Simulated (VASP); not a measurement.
Runs of VASP 6.6.1 on K4BeCl3. The structure is that of space group Im-3m (No. 229), or close to it. The cells are those of the table. The cell was generated, and may not be a known phase.

```csv
task,cell,k mesh,cutoff (eV),gap on the mesh (eV),pressure (GPa),relaxed volume (Å³/atom)
single point,"a = 5.767 Å, angles 109.5°, 8 atoms",4 × 4 × 4,520,none,21.2,-
relaxation of cell and atoms,"relaxed from a = 6.743 Å, angles 109.5°, 8 atoms",8 × 8 × 8,600,none,0.0,30.04
single point,"a = 6.778 Å, angles 109.5°, 8 atoms",8 × 8 × 8,520,none,0.0,-
single point,"a = 6.743 Å, angles 109.5°, 8 atoms",4 × 4 × 4,520,none,0.3,-
relaxation of cell and atoms,"relaxed from a = 5.767 Å, angles 109.5°, 8 atoms",4 × 4 × 4,600,none,-0.1,(a)
```

Alike in all rows: level PBE; potentials or basis VASP PAW PBE potentials, release 64 (K_sv, Be, Cl); no spin polarisation; smearing gaussian 0.1 eV.

Problem. Estimate the missing entries.

Solution. (a) 30.24.

Caveats: the cell stands under pressure (at least some runs); the volume moved by over 15 % at a fixed basis, so the end points are rough (at least some runs).

A gap of «none» marks levels without a gap at the run's occupations.

Wall time of the runs with 8 atoms in the input: PBE single point (3 runs), 50 s to 3.7 min each; PBE cell relaxation (2 runs), 3.5 to 11 min each. They ran on one MPI rank of Intel Xeon Platinum 8559C (Emerald Rapids). Launch command: `mpirun -np 1 vasp_std > vasp.out`. This isn't a like-for-like benchmark. The hosts were shared with other jobs, which can slow a run.
